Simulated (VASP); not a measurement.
Input of a VASP 6.6.1 run:

INCAR

```
SYSTEM = Nb2Pd5Pt
  ALGO = Normal
  EDIFF = 1E-6
  ENCUT = 400
  GGA = PE
  GGA_COMPAT = .FALSE.
  ISIF = 2
  ISMEAR = 1
  LASPH = .TRUE.
  LCHARG = .FALSE.
  LREAL = .FALSE.
  LWAVE = .FALSE.
  NBANDS = 53
  NELM = 120
  PREC = Accurate
  SIGMA = 0.15
```

KPOINTS

```
k-points
0
G
  3 4 2
  0 0 0
```

File POSCAR:

```
Nb2Pd5Pt
1.0
   -1.8856300000      2.0344100000      4.1336150000
    3.9406130000      0.0495340000      0.0589790000
    1.9846980000      5.9832140000     -4.0257750000
Nb Pt Pd
2 1 5
Direct
    0.9764002716      0.9341435098      0.9835131518
    0.4974363210      0.0216869679      0.4668140454
    0.1593176369      0.2772677255      0.6436638280
    0.6337693313      0.2535044651      0.1433318689
    0.3390431800      0.7765554600      0.8685066698
    0.8704386710      0.7383260389      0.3717503036
    0.2467875270      0.4729376423      0.2557783315
    0.7363682939      0.5033615013      0.7539375109
```

Potentials or basis: VASP PAW PBE potentials, release 64 (Nb_sv, Pt, Pd).

Command:

```bash
$ cat potpaw_PBE.64/Nb_sv/POTCAR potpaw_PBE.64/Pt/POTCAR potpaw_PBE.64/Pd/POTCAR > POTCAR
$ mpirun -np 1 vasp_std > vasp.out
```

Q: Estimate the band gap on the k mesh.

A: Zero (bands 43 and 44 overlap by 0.46 eV).

Q: Predict the pressure.

A: -1.4 GPa.

Stress tensor (GPa, compression positive):
```
 0.04 -3.65 -3.09
-3.65 -0.93 -1.69
-3.09 -1.69 -3.42
```

Caveat: the k points lie up to 0.46 Å⁻¹ apart; spin-orbit coupling is left out, which moves the levels of the heavy elements; forces of over 1 eV/Å act on the atoms, so gaps and moduli don't describe the material at rest.

The PBE single point behind this (8 atoms in its input) took 93 s of wall time on one MPI rank of Intel Xeon (Emerald Rapids). The host was shared with other jobs.
